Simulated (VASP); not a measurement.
# Pt (Fm-3m) in VASP: a series of runs

The runs below take Pt through single point, with r2SCAN.

Program: VASP 6.6.1. These are calculated values, not measurements. Logs are shortened: lines on timing, memory, paths and dates and some standing lists are left out, and cuts for length are marked.

**1. The cell of the first run**

Symmetry: Fm-3m, No. 225, cubic system. The conventional cell has a = 3.922 Å, b = 3.922 Å, c = 3.922 Å, α = 90.00°, β = 90.00°, γ = 90.00°. Within 3.7 Å of Pt (site symmetry m-3m) lie 12 Pt at 2.77 Å.

**2. Single point, r2SCAN**

POSCAR

```
Pt
1.0
    0.0000000000      1.9609000000      1.9609000000
    1.9609000000      0.0000000000      1.9609000000
    1.9609000000      1.9609000000      0.0000000000
Pt
1
Direct
    0.0000000000      0.0000000000      0.0000000000
```

INCAR.step1

```
  PREC = Accurate
  ENCUT = 550
  ISMEAR = 1
  SIGMA = 0.1
  LREAL = F
  LASPH = T
  NELM = 120
  NBANDS = 11
  GGA = PE
  ALGO = Normal
  EDIFF = 1E-5
  LWAVE = T
  LCHARG = F
  GGA_COMPAT = F
```

INCAR.step2

```
  PREC = Accurate
  ENCUT = 550
  EDIFF = 1E-6
  ISMEAR = 1
  SIGMA = 0.1
  LREAL = F
  LASPH = T
  NELM = 120
  ALGO = Normal
  ISIF = 2
  LWAVE = F
  LCHARG = F
  METAGGA = R2SCAN
  LMIXTAU = T
  NBANDS = 11
  ISTART = 1
  GGA_COMPAT = F
```

KPOINTS

```
regular mesh
0
Gamma
  13 13 13
```

Potentials or basis: VASP PAW PBE potentials, release 64 (Pt).

Run with:

```console
cat potpaw_PBE.64/Pt/POTCAR > POTCAR
cp INCAR.step1 INCAR
mpirun -np 1 vasp_std > vasp.out
cp INCAR.step2 INCAR
mpirun -np 1 vasp_std > vasp.out
```

OUTCAR:

```text
PREC = Accurate
   ENCUT = 550
   EDIFF = 1E-6
   ISMEAR = 1
   LREAL = F
   LASPH = T
   NELM = 120
   ISIF = 2
   METAGGA = R2SCAN
   ISTART = 1

 ion  position               nearest neighbor table
   1  0.000  0.000  0.000-

  LATTYP: Found a face centered cubic cell.
 ALAT       =     3.9218000000

  Lattice vectors:

 A1 = (   0.0000000000,   1.9609000000,   1.9609000000)
 A2 = (   1.9609000000,   0.0000000000,   1.9609000000)
 A3 = (   1.9609000000,   1.9609000000,   0.0000000000)

Analysis of symmetry for initial positions (statically):
=====================================================================
 Subroutine PRICEL returns:
 Original cell was already a primitive cell.

 Routine SETGRP: Setting up the symmetry group for a
 face centered cubic supercell.

 Subroutine GETGRP returns: Found 48 space group operations
 (whereof 48 operations were pure point group operations)
 out of a pool of 48 trial point group operations.

The static configuration has the point symmetry O_h .

Analysis of symmetry for dynamics (positions and initial velocities):
=====================================================================
 Subroutine PRICEL returns:
 Original cell was already a primitive cell.

 Routine SETGRP: Setting up the symmetry group for a
 face centered cubic supercell.

 Subroutine GETGRP returns: Found 48 space group operations
 (whereof 48 operations were pure point group operations)
 out of a pool of 48 trial point group operations.

The dynamic configuration has the point symmetry O_h .

 Subroutine INISYM returns: Found 48 space group operations
 (whereof 48 operations are pure point group operations),
 and found     1 'primitive' translations

----------------------------------------------------------------------------------------

                                     Primitive cell

  volume of cell :      15.0798

  direct lattice vectors                    reciprocal lattice vectors
     0.000000000  1.960900000  1.960900000    -0.254984956  0.254984956  0.254984956
     1.960900000  0.000000000  1.960900000     0.254984956 -0.254984956  0.254984956
     1.960900000  1.960900000  0.000000000     0.254984956  0.254984956 -0.254984956

  length of vectors
     2.773131374  2.773131374  2.773131374     0.441646899  0.441646899  0.441646899

  position of ions in fractional coordinates (direct lattice)
     0.000000000  0.000000000  0.000000000

  ion indices of the primitive-cell ions
   primitive index   ion index
                 1           1

----------------------------------------------------------------------------------------

 KPOINTS: regular mesh

Automatic generation of k-mesh.
 Grid dimensions read from file:
 generate k-points for:   13   13   13

 Generating k-lattice:

  Cartesian coordinates                     Fractional coordinates (reciprocal lattice)
    -0.019614227  0.019614227  0.019614227     0.076923077  0.000000000  0.000000000
     0.019614227 -0.019614227  0.019614227     0.000000000  0.076923077  0.000000000
     0.019614227  0.019614227 -0.019614227     0.000000000  0.000000000  0.076923077

  Length of vectors
     0.033972838  0.033972838  0.033972838

  Shift w.r.t. Gamma in fractional coordinates (k-lattice)
     0.000000000  0.000000000  0.000000000

 Subroutine IBZKPT returns following result:
 ===========================================

 Found     84 irreducible k-points:

 Following reciprocal coordinates:
            Coordinates               Weight
  0.000000  0.000000  0.000000      1.000000
  0.076923  0.000000  0.000000      8.000000
  0.153846  0.000000  0.000000      8.000000
  0.230769  0.000000  0.000000      8.000000
  0.307692  0.000000  0.000000      8.000000
  0.384615  0.000000  0.000000      8.000000
[... 16 lines left out ...]
  0.384615  0.153846  0.000000     24.000000
  0.461538  0.153846  0.000000     24.000000
 [... further k-points ...]
   k-points           NKPTS =     84   k-points in BZ     NKDIM =     84   number of bands    NBANDS=     11
   number of dos      NEDOS =    301   number of ions     NIONS =      1
   total plane-waves  NPLWV =  13824
   dimension x,y,z NGX =    24 NGY =   24 NGZ =   24
   dimension x,y,z NGXF=    48 NGYF=   48 NGZF=   48
   ions per type =               1
   NGX,Y,Z   is equivalent  to a cutoff of  14.39, 14.39, 14.39 a.u.
   NGXF,Y,Z  is equivalent  to a cutoff of  28.78, 28.78, 28.78 a.u.
 SYSTEM =  unknown system
   PREC   = accura    normal or accurate (medium, high low for compatibility)
   ISTART =      1    job   : 0-new  1-cont  2-samecut
   ICHARG =      0    charge: 1-file 2-atom 10-const
   ISPIN  =      1    spin polarized calculation?
   LNONCOLLINEAR =      F non collinear calculations
   LSORBIT =      F    spin-orbit coupling
   LASPH  =      T    aspherical Exc in radial PAW
   ENCUT  =  550.0 eV  40.42 Ry    6.36 a.u.   5.30  5.30  5.30*2*pi/ulx,y,z
   NELM   =    120;   NELMIN=  2; NELMDL=  0     # of ELM steps
   EDIFF  = 0.1E-05   stopping-criterion for ELM
   LREAL  =      F    real-space projection
   EDIFFG = 0.1E-04   stopping-criterion for IOM
   NSW    =      0    number of steps for IOM
   IBRION =     -1    ionic relax: 0-MD 1-quasi-New 2-CG
   NFREE  =      0    steps in history (QN), initial steepest desc. (CG)
   ISIF   =      2    stress and relaxation
   ISYM   =      2    0-nonsym 1-usesym 2-fastsym
   POTIM  = 0.5000    time-step for ionic-motion
   TEBEG  =    0.0;   TEEND  =   0.0 temperature during run
   PSTRESS=    0.0 pullay stress
   NELECT =      10.0000    total number of electrons
   NUPDOWN=      -1.0000    fix difference up-down
   EMIN   =  10.00;   EMAX   =-10.00  energy-range for DOS
   EFERMI =   0.00;   METHOD = LEGACY
   ISMEAR =     1;   SIGMA  =   0.10  broadening in eV -4-tet -1-fermi 0-gaus
   EFERMI_NEDOS =   21; number of points for ismear=-14 and -15
   IALGO  =     38    algorithm
   IMIX   =      4    mixing-type and parameters
     AMIX     =   0.40;   BMIX     =  1.00
     AMIX_MAG =   1.60;   BMIX_MAG =  1.00
  volume/ion in A,a.u.               =      15.08       101.76
  Fermi-wavevector in a.u.,A,eV,Ry     =   1.427609  2.697791 27.729605  2.038068
  Thomas-Fermi vector in A             =   2.547760
   LORBIT       =      0    0 simple, 1 ext, 2 COOP (PROOUT), +10 PAW based schemes
   METAGGA = R2SCAN    functional components
   LHFCALC =     F    Hartree Fock is set to
   AEXX    =    0.0000 exact exchange contribution
   IVDW    =     0    specifies the selected vdW correction
   LEPSILON=     F    determine dielectric tensor
   LRPA    =     F    only Hartree local field effects (RPA)
 non-spin polarized calculation
 Methfessel and Paxton  Order N= 1 SIGMA  =   0.10
  energy-cutoff  :      550.00
  volume of cell :       15.08
 maximum number of plane-waves:       459
 NGX is ok and might be reduce to    24

 number of electron      10.0000000 magnetization

 Free energy of the ion-electron system (eV)
  ---------------------------------------------------
  ext. energy  EPLUGINS =         0.00000000
  ---------------------------------------------------
  free energy    TOTEN  =       -51.48553460 eV

  energy without entropy =      -51.48468031  energy(sigma->0) =      -51.48524984

 E-fermi :  11.0072     XC(G=0): -14.6410

 val. band max:       11.0025803313   @ k =  -0.4615   0.3077   0.0769
 cond. band min:      11.0189360160   @ k =   0.3846   0.3077   0.0769
 fundamental gap:      0.0163556847
 Fermi energy:        11.0072118527

 k-point     1 :       0.0000    0.0000    0.0000
  band No.  band energies     occupation
      1       0.5159      2.00000
      2       7.0905      2.00000
      3       7.0905      2.00000
      4       7.0905      2.00000
      5       9.2551      2.00000
      6       9.2551      2.00000
      7      26.4975      0.00000
      8      31.6716      0.00000
      9      31.6716      0.00000
     10      31.6716      0.00000
     11      37.5542      0.00000

 k-point     2 :       0.0769    0.0000    0.0000
  band No.  band energies     occupation
      1       0.7631      2.00000
      2       6.9832      2.00000
      3       7.1871      2.00000
      4       7.1871      2.00000
      5       9.2038      2.00000
      6       9.2038      2.00000
      7      26.8732      0.00000
      8      30.4975      0.00000
      9      32.0455      0.00000
     10      32.0455      0.00000
     11      38.7602      0.00000

 k-point     3 :       0.1538    0.0000    0.0000
  band No.  band energies     occupation
      1       1.4567      2.00000
      2       6.7545      2.00000
      3       7.3968      2.00000
      4       7.3968      2.00000
      5       9.1473      2.00000
      6       9.1473      2.00000
      7      27.7599      0.00000
      8      28.3072      0.00000
      9      33.0966      0.00000
     10      33.0966      0.00000
     11      37.6428      0.00000

 k-point     4 :       0.2308    0.0000    0.0000
  band No.  band energies     occupation
      1       2.4019      2.00000
      2       6.6905      2.00000
      3       7.4806      2.00000
      4       7.4806      2.00000
      5       9.3521      2.00000
      6       9.3521      2.00000
      7      25.7754      0.00000
      8      28.3517      0.00000
      9      34.5059      0.00000
     10      34.5059      0.00000
     11      35.8348      0.00000
[... 239 lines left out ...]
 k-point    22 :       0.3077    0.1538    0.0000
  band No.  band energies     occupation
      1       3.4378      2.00000
      2       5.9220      2.00000
      3       7.3030      2.00000
      4       8.1145      2.00000
      5       9.5079      2.00000
      6      10.2327      2.00000
      7      25.3937      0.00000
      8      29.2267      0.00000
      9      30.3877      0.00000
     10      32.1393      0.00000
     11      36.4638      0.00000

 k-point    23 :       0.3846    0.1538    0.0000
  band No.  band energies     occupation
      1       3.9974      2.00000
      2       6.3879      2.00000
      3       6.9443      2.00000
      4       7.9596      2.00000
      5      10.7675      2.00362
      6      10.8676      2.06383
      7      22.1512      0.00000
      8      28.2135      0.00000
      9      29.7238      0.00000
     10      31.7286      0.00000
     11      38.3778      0.00000

 k-point    24 :       0.4615    0.1538    0.0000
  band No.  band energies     occupation
      1       4.1189      2.00000
      2       6.5317      2.00000
      3       7.5213      2.00000
      4       7.7590      2.00000
      5      11.0862      0.02526
      6      12.5939     -0.00000
      7      19.0300      0.00000
      8      27.3872      0.00000
      9      29.4217      0.00000
     10      30.4347      0.00000
     11      39.3264      0.00000

 [... further k-points ...]

------------------------ aborting loop because EDIFF is reached ----------------------------------------

  FORCE on cell =-STRESS in cart. coord.  units (eV):
  Direction    XX          YY          ZZ          XY          YZ          ZX
  --------------------------------------------------------------------------------------
  -------------------------------------------------------------------------------------
  Total        0.4281825      0.4281825      0.4281825      0.0000000      0.0000000     -0.0000000
  in kB       45.4928464     45.4928464     45.4928464      0.0000000      0.0000000     -0.0000000
  external PRESSURE =      45.4928464 kB  Pullay stress =       0.0000000 kB

 VOLUME and BASIS-vectors are now :
 -----------------------------------------------------------------------------
  energy-cutoff  :      550.00
  volume of cell :       15.08
      direct lattice vectors                 reciprocal lattice vectors
     0.000000000  1.960900000  1.960900000    -0.254984956  0.254984956  0.254984956
     1.960900000  0.000000000  1.960900000     0.254984956 -0.254984956  0.254984956
     1.960900000  1.960900000  0.000000000     0.254984956  0.254984956 -0.254984956

 POSITION                                       TOTAL-FORCE (eV/Angst)
 -----------------------------------------------------------------------------------
      0.00000      0.00000      0.00000        -0.000000     -0.000000     -0.000000
 -----------------------------------------------------------------------------------
    total drift:                                0.000000      0.000000     -0.000000

  FREE ENERGIE OF THE ION-ELECTRON SYSTEM (eV)
  ---------------------------------------------------
  free  energy   TOTEN  =       -51.4855345962 eV

  energy  without entropy=      -51.4846803138  energy(sigma->0) =      -51.48524984
```

It took 34 s on 1 thread of Intel Xeon 8481C, shared host; peak memory 0.16 GiB.

Results:

| Quantity | Value |
| --- | --- |
| Free energy | -51.4855 eV |
| Pressure | 4.5 GPa |
| Band gap on the k mesh | zero (bands 5 and 6 overlap by 2.31 eV) |

Caveat: the cell stands under pressure; the PAW data sets were made with another functional, which shifts forces and pressure a little; spin-orbit coupling is left out, which moves the levels of the heavy elements.

**3. Single point, r2SCAN**

POSCAR is that of step 2.

INCAR.step1

```
SYSTEM = Pt
PREC = Accurate
ENCUT = 550
ISMEAR = 1
SIGMA = 0.05
LREAL = .False.
LASPH = .True.
NELM = 120
NBANDS = 11
GGA = PE
ALGO = Normal
EDIFF = 1E-5
LWAVE = .True.
LCHARG = .False.
GGA_COMPAT = .False.
```

INCAR.step2

```
SYSTEM = Pt
PREC = Accurate
ENCUT = 550
EDIFF = 1E-6
ISMEAR = 1
SIGMA = 0.05
LREAL = .False.
LASPH = .True.
NELM = 120
ALGO = Normal
ISIF = 2
LWAVE = .False.
LCHARG = .False.
METAGGA = R2SCAN
LMIXTAU = .True.
NBANDS = 11
ISTART = 1
GGA_COMPAT = .False.
```

KPOINTS

```
regular mesh
0
Gamma
  13 13 13
  0 0 0
```

Potentials or basis: VASP PAW PBE potentials, release 64 (Pt).

Run with:

```console
cat potpaw_PBE.64/Pt/POTCAR > POTCAR
cp INCAR.step1 INCAR
mpirun -np 1 vasp_std > vasp.out
cp INCAR.step2 INCAR
mpirun -np 1 vasp_std > vasp.out
```

It took 33 s on 1 thread of Intel Xeon 8481C, shared host; peak memory 0.16 GiB.

It converged, with:

* Free energy: -51.4851 eV
* Pressure: 4.5 GPa
* Band gap on the k mesh: zero (bands 5 and 6 overlap by 2.31 eV)

Levels at points of the mesh, in eV from the Fermi level:
```
           k point  band 2  band 3  band 4  band 5  band 6  band 7  band 8  band 9
(0.00, 0.00, 0.00)   -3.92   -3.92   -3.92   -1.76   -1.76   15.48   20.66   20.66
```

Caveat: the cell stands under pressure; the PAW data sets were made with another functional, which shifts forces and pressure a little; spin-orbit coupling is left out, which moves the levels of the heavy elements.

**4. Single point, r2SCAN**

POSCAR is that of step 3.

INCAR.step1

```
PREC     = Accurate       # precision mode
ENCUT    = 550            # plane-wave cutoff, eV
ISMEAR   = 1              # smearing method
SIGMA    = 0.15           # smearing width, eV
LREAL    = False          # projectors in reciprocal space
LASPH    = True           # aspherical terms in the spheres
NELM     = 120            # most SCF steps
NBANDS   = 11             # bands
GGA      = PE             # functional
ALGO     = Normal         # electronic algorithm
EDIFF    = 1E-5           # SCF threshold, eV
LWAVE    = True           # write WAVECAR
LCHARG   = False          # write CHGCAR
GGA_COMPAT= False
```

INCAR.step2

```
PREC     = Accurate       # precision mode
ENCUT    = 550            # plane-wave cutoff, eV
EDIFF    = 1E-6           # SCF threshold, eV
ISMEAR   = 1              # smearing method
SIGMA    = 0.15           # smearing width, eV
LREAL    = False          # projectors in reciprocal space
LASPH    = True           # aspherical terms in the spheres
NELM     = 120            # most SCF steps
ALGO     = Normal         # electronic algorithm
ISIF     = 2              # what is computed and relaxed
LWAVE    = False          # write WAVECAR
LCHARG   = False          # write CHGCAR
METAGGA  = R2SCAN         # meta-GGA
LMIXTAU  = True         
NBANDS   = 11             # bands
ISTART   = 1            
GGA_COMPAT= False
```

KPOINTS

```
Automatic mesh
0
Gamma
  13 13 13
```

Run with:

```console
cat potpaw_PBE.64/Pt/POTCAR > POTCAR
cp INCAR.step1 INCAR
mpirun -np 1 vasp_std > vasp.out
cp INCAR.step2 INCAR
mpirun -np 1 vasp_std > vasp.out
```

It took 39 s on 1 thread of Intel Xeon 8481C, shared host; peak memory 0.16 GiB.

The run converged. Its results:

* Free energy: -51.4861 eV
* Pressure: 4.6 GPa
* Band gap on the k mesh: zero (bands 5 and 6 overlap by 2.31 eV)

Levels at points of the mesh, in eV from the Fermi level:
| k point | band 2 | band 3 | band 4 | band 5 | band 6 | band 7 | band 8 | band 9 |
| --- | --- | --- | --- | --- | --- | --- | --- | --- |
| (0.00, 0.00, 0.00) | -3.91 | -3.91 | -3.91 | -1.75 | -1.75 | 15.50 | 20.67 | 20.67 |

Caveat: the cell stands under pressure; the PAW data sets were made with another functional, which shifts forces and pressure a little; spin-orbit coupling is left out, which moves the levels of the heavy elements.

**5. Summary**

| smearing | gap on the mesh (eV) | pressure (GPa) |
| --- | --- | --- |
| methfessel-paxton 0.1 eV | none | 4.5 |
| methfessel-paxton 0.05 eV | none | 4.5 |
| methfessel-paxton 0.15 eV | none | 4.6 |

Alike in all rows: task single point; level r2SCAN; potentials or basis VASP PAW PBE potentials, release 64 (Pt); no spin polarisation; cell as given; k mesh 13 × 13 × 13; cutoff (eV) 550.

Caveats: the cell stands under pressure; the PAW data sets were made with another functional, which shifts forces and pressure a little; spin-orbit coupling is left out, which moves the levels of the heavy elements.

Total energies depend on the potentials used, so only differences within one code and one set of settings carry meaning.
